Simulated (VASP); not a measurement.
# MoS2 in VASP: single point with PBEsol

Aim: the single point of MoS2 with PBEsol.

Everything below comes from runs of VASP 6.6.1. Logs are shortened: lines on timing, memory, paths and dates and some standing lists are left out, and cuts for length are marked.

## (1) The cell of the first run

The cell holds a slab with vacuum, 3 atoms: a = 3.120 Å, b = 3.120 Å, c = 24.460 Å, α = 90.00°, β = 90.00°, γ = 120.00°.

## (2) Single point, PBEsol, non-collinear spin, zero start, spin-orbit coupling

File INCAR:

```
PREC = Accurate
ENCUT = 400
EDIFF = 1E-6
ISMEAR = 0
SIGMA = 0.04
LREAL = F
LASPH = T
NELM = 200
ALGO = Normal
ISIF = 2
LWAVE = F
LCHARG = T
MAGMOM = 0 0 0 0 0 0 0 0 0
LORBIT = 11
LSORBIT = T
GGA_COMPAT = F
LORBMOM = T
LMAXMIX = 4
LDIPOL = T
IDIPOL = 3
DIPOL = 0.5 0.5 0.379
GGA = PS
LVHAR = T
LVACPOTAV = T
NBANDS = 39
NELMDL = -8
```

File KPOINTS:

```
regular mesh
0
Gamma
  12 12 1
```

File POSCAR:

```
MoS2
1.0
    3.1203657488      0.0000000000      0.0000000000
   -1.5601828744      2.7023160076      0.0000000000
    0.0000000000      0.0000000000     24.4600000000
S Mo
2 1
Direct
    0.6666666667      0.3333333333      0.3155143479
    0.6666666667      0.3333333333      0.4430773698
    0.3333333333      0.6666666667      0.3794159056
```

Potentials or basis: VASP PAW PBE potentials, release 64 (S, Mo_sv).

Run with:

```sh
cat potpaw_PBE.64/S/POTCAR potpaw_PBE.64/Mo_sv/POTCAR > POTCAR
mpirun -np 1 vasp_ncl > vasp.out
```

OUTCAR:

```text
PREC = Accurate
   ENCUT = 400
   EDIFF = 1E-6
   ISMEAR = 0
   LREAL = F
   LASPH = T
   NELM = 200
   ISIF = 2
   LORBIT = 11
   LSORBIT = T
   GGA = PS
   NELMDL = -8

 ion  position               nearest neighbor table
   1  0.667  0.333  0.316-   3 2.39   3 2.39   3 2.39
   2  0.667  0.333  0.443-   3 2.38   3 2.38   3 2.38
   3  0.333  0.667  0.379-   2 2.38   2 2.38   2 2.38   1 2.39   1 2.39   1 2.39

  LATTYP: Found a hexagonal cell.
 ALAT       =     3.1203657488
 C/A-ratio  =     7.8388246664

  Lattice vectors:

 A1 = (   3.1203657488,   0.0000000000,   0.0000000000)
 A2 = (  -1.5601828744,   2.7023160076,   0.0000000000)
 A3 = (   0.0000000000,   0.0000000000,  24.4600000000)

Analysis of symmetry for initial positions (statically):
=====================================================================
 Subroutine PRICEL returns:
 Original cell was already a primitive cell.

 Routine SETGRP: Setting up the symmetry group for a
 hexagonal supercell.

 Subroutine GETGRP returns: Found  6 space group operations
 (whereof  6 operations were pure point group operations)
 out of a pool of 24 trial point group operations.

The static configuration has the point symmetry C_3v.

Analysis of symmetry for dynamics (positions and initial velocities):
=====================================================================
 Subroutine PRICEL returns:
 Original cell was already a primitive cell.

 Routine SETGRP: Setting up the symmetry group for a
 hexagonal supercell.

 Subroutine GETGRP returns: Found  6 space group operations
 (whereof  6 operations were pure point group operations)
 out of a pool of 24 trial point group operations.

The dynamic configuration has the point symmetry C_3v.

Analysis of structural, dynamic, and magnetic symmetry:
=====================================================================
 Subroutine PRICEL returns:
 Original cell was already a primitive cell.

 Routine SETGRP: Setting up the symmetry group for a
 hexagonal supercell.

 Subroutine GETGRP returns: Found  6 space group operations
 (whereof  6 operations were pure point group operations)
 out of a pool of 24 trial point group operations.

The overall configuration has the point symmetry C_3v.

 Subroutine INISYM returns: Found  6 space group operations
 (whereof  6 operations are pure point group operations),
[... 1169 lines left out ...]
      1.56018      0.90077      7.71748         0.000000     -0.000000     -0.064208
      1.56018      0.90077     10.83767        -0.000000      0.000000      0.159191
     -0.00000      1.80154      9.28051        -0.000000      0.000000     -0.094983
 -----------------------------------------------------------------------------------
    total drift:                                0.000001     -0.000000      0.000378

  FREE ENERGIE OF THE ION-ELECTRON SYSTEM (eV)
  ---------------------------------------------------
  free  energy   TOTEN  =       -23.5162487144 eV

  energy  without entropy=      -23.5162487144  energy(sigma->0) =      -23.51624871

 vacuum level on the upper side and lower side of the slab         3.289         3.284

 orbital moment (x)

 # of ion     p       d       tot
 ----------------------------------------
  1         0.000   0.000   0.000
  2         0.000   0.000   0.000
  3        -0.000   0.000   0.000
 ----------------------------------------
           -0.000   0.000   0.000

 orbital moment (y)

 # of ion     p       d       tot
 ----------------------------------------
  1         0.000   0.000   0.000
  2         0.000   0.000   0.000
  3         0.000   0.000   0.000
 ----------------------------------------
            0.000   0.000   0.000

 orbital moment (z)

 # of ion     p       d       tot
 ----------------------------------------
  1         0.000   0.000   0.000
  2         0.000   0.000   0.000
  3         0.000  -0.000  -0.000
 ----------------------------------------
            0.000  -0.000  -0.000

 Spin-Orbit-Coupling matrix elements

 Ion:    1  E_soc:     -0.0022346
 l=   1
     0.0000000    -0.0003581    -0.0004011
    -0.0003581     0.0000000    -0.0003581
    -0.0004011    -0.0003581     0.0000000
 l=   2
     0.0000000     0.0000000     0.0000000     0.0000000     0.0000000
     0.0000000     0.0000000     0.0000000     0.0000000     0.0000000
     0.0000000     0.0000000     0.0000000     0.0000000     0.0000000
     0.0000000     0.0000000     0.0000000     0.0000000     0.0000000
     0.0000000     0.0000000     0.0000000     0.0000000     0.0000000
 l=   3
     0.0000000     0.0000000     0.0000000     0.0000000     0.0000000     0.0000000     0.0000000
     0.0000000     0.0000000     0.0000000     0.0000000     0.0000000     0.0000000     0.0000000
     0.0000000     0.0000000     0.0000000     0.0000000     0.0000000     0.0000000     0.0000000
     0.0000000     0.0000000     0.0000000     0.0000000     0.0000000     0.0000000     0.0000000
[... 29 lines left out ...]
 l=   2
     0.0000000    -0.0004620     0.0000000    -0.0004620    -0.0020750
    -0.0004620     0.0000000    -0.0014791    -0.0003930    -0.0004620
     0.0000000    -0.0014791     0.0000000    -0.0014791     0.0000000
    -0.0004620    -0.0003930    -0.0014791     0.0000000    -0.0004620
    -0.0020750    -0.0004620     0.0000000    -0.0004620     0.0000000
 l=   3
     0.0000000     0.0000000     0.0000000     0.0000000     0.0000000     0.0000000     0.0000000
     0.0000000     0.0000000     0.0000000     0.0000000     0.0000000     0.0000000     0.0000000
     0.0000000     0.0000000     0.0000000     0.0000000     0.0000000     0.0000000     0.0000000
     0.0000000     0.0000000     0.0000000     0.0000000     0.0000000     0.0000000     0.0000000
     0.0000000     0.0000000     0.0000000     0.0000000     0.0000000     0.0000000     0.0000000
     0.0000000     0.0000000     0.0000000     0.0000000     0.0000000     0.0000000     0.0000000
     0.0000000     0.0000000     0.0000000     0.0000000     0.0000000     0.0000000     0.0000000

 total charge

# of ion       s       p       d       tot
------------------------------------------
    1        1.358   2.332   0.000   3.690
    2        1.358   2.335   0.000   3.692
    3        2.303   6.241   4.014  12.558
--------------------------------------------------
tot          5.019  10.908   4.014  19.940

 magnetization (x)

# of ion       s       p       d       tot
------------------------------------------
    1        0.000   0.000   0.000   0.000
    2        0.000   0.000   0.000   0.000
    3        0.000   0.000   0.000   0.000
--------------------------------------------------
tot          0.000   0.000   0.000   0.000

 magnetization (y)

# of ion       s       p       d       tot
------------------------------------------
    1        0.000   0.000   0.000   0.000
    2        0.000   0.000   0.000   0.000
    3       -0.000   0.000   0.000  -0.000
--------------------------------------------------
tot         -0.000   0.000   0.000   0.000

 magnetization (z)

# of ion       s       p       d       tot
------------------------------------------
    1        0.000   0.000   0.000   0.000
    2        0.000  -0.000   0.000  -0.000
    3        0.000  -0.000   0.000  -0.000
--------------------------------------------------
tot          0.000  -0.000   0.000  -0.000
```

OSZICAR:

```text
N       E                     dE             d eps       ncg     rms          rms(c)
DAV:   1     0.187388126586E+03    0.18739E+03   -0.11368E+04  3002   0.849E+02
DAV:   2    -0.848073192497E+01   -0.19587E+03   -0.18985E+03  3339   0.236E+02
DAV:   3    -0.246010433871E+02   -0.16120E+02   -0.15934E+02  3134   0.638E+01
[... 19 lines left out ...]
DAV:  23    -0.235162257318E+02   -0.21282E-04   -0.42647E-07  2257   0.209E-03    0.640E-04
DAV:  24    -0.235162397773E+02   -0.14046E-04   -0.30802E-07  2250   0.168E-03    0.524E-04
DAV:  25    -0.235162452164E+02   -0.54391E-05   -0.11340E-07  2104   0.902E-04    0.393E-04
DAV:  26    -0.235162480832E+02   -0.28668E-05   -0.90313E-08  2006   0.711E-04    0.160E-04
DAV:  27    -0.235162487144E+02   -0.63119E-06   -0.11295E-08  1834   0.329E-04
   1 F= -.23516249E+02 E0= -.23516249E+02  d E =-.288362E-28  mag=    -0.0000     0.0000    -0.0000
```

stdout:

```text
POSCAR found type information on POSCAR S Mo
 POSCAR found :  2 types and       3 ions
 scaLAPACK will be used
 -----------------------------------------------------------------------------
[... 23 lines left out ...]
|     Did not find any points to average over, which means that no vacuum     |
|     field-free region was found. Please increase the size of  your cell     |
|     in the dimension of the dipole correction to obtain accurate            |
|     workfunction values.                                                    |
|                                                                             |
 -----------------------------------------------------------------------------
```

It took 8.2 min on 1 thread of Intel Xeon Platinum 8375C at 2.90GHz (Ice Lake), shared host; peak memory 0.66 GiB.

Results:

```
Free energy                                           : -23.5162 eV
Largest force                                         : 0.159 eV/Å
Net moment                                            : 0.00 μB per cell
Valence electrons inside the program's atomic spheres : S 3.69; Mo 12.56
```

Forces on the atoms (eV/Å):
```
S    0.000  0.000 -0.064
S    0.000  0.000  0.159
Mo   0.000  0.000 -0.095
```

Moments on the atoms (μB; x, y, z):
```
S   0.00 0.00 0.00
S   0.00 0.00 0.00
Mo  0.00 0.00 0.00
```

Caveat: the PAW data sets were made with another functional, which shifts forces and pressure a little.
